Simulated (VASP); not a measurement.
Wanted: the native input for a VASP 6.6.1 run.

```yaml
Task: single point
Functional: PBE
Potentials_or_basis: VASP PAW PBE potentials, release 64 (Sn_d, Se)
Cutoff: 500 eV
k_mesh: 12 × 12 × 6
Occupations: gaussian, width 0.02 eV
Spin: no spin polarisation
Dipole_correction: no
Further_INCAR_settings: ALGO = Normal; EDIFF = 1e-06; NBANDS = 20
```

The structure of SnSe2 lies in POSCAR:

```
SnSe2
1.0
    3.8005363658      0.0000000000      0.0000000000
   -1.9002681829      3.2913610408      0.0000000000
    0.0000000000      0.0000000000      5.8886457958
Sn Se
1 2
Direct
    0.0000000000      0.0000000000      0.0000000000
    0.6666666667      0.3333333333      0.7285364956
    0.3333333333      0.6666666667      0.2714635044
```

This cell differs from its parent crystal: strained cell.

One way to write it, as run:

INCAR

```
SYSTEM = SnSe2
PREC = Accurate ; ENCUT = 500
EDIFF = 1E-6 ; ISMEAR = 0
SIGMA = 0.02 ; LREAL = .False.
LASPH = .True. ; NELM = 120
ALGO = Normal ; ISIF = 2
LWAVE = .False. ; LCHARG = .False.
GGA = PE ; NBANDS = 20
GGA_COMPAT = .False.
```

KPOINTS

```
Automatic mesh
0
Gamma
  12 12 6
  0 0 0
```

Potentials or basis: VASP PAW PBE potentials, release 64 (Sn_d, Se).

Command:

```sh
$ cat potpaw_PBE.64/Sn_d/POTCAR potpaw_PBE.64/Se/POTCAR > POTCAR
$ mpirun -np 1 vasp_std > vasp.out
```

It gave:

```yaml
Pressure: 4.3 GPa
Largest_force: 0.014 eV/Å
Band_gap_on_the_k_mesh: 0.22 eV (least direct gap 0.87 eV)
```

Caveat: the cell differs from its parent crystal (strained cell); the cell stands under pressure; semilocal functionals underestimate gaps, and a narrow one can read as zero; spin-orbit coupling is left out, which moves the levels of the heavy elements.

Run time: 72 s on 1 thread of Intel(R) Xeon(R) Processor (Emerald Rapids), with other jobs on the host, peak memory 0.28 GiB.
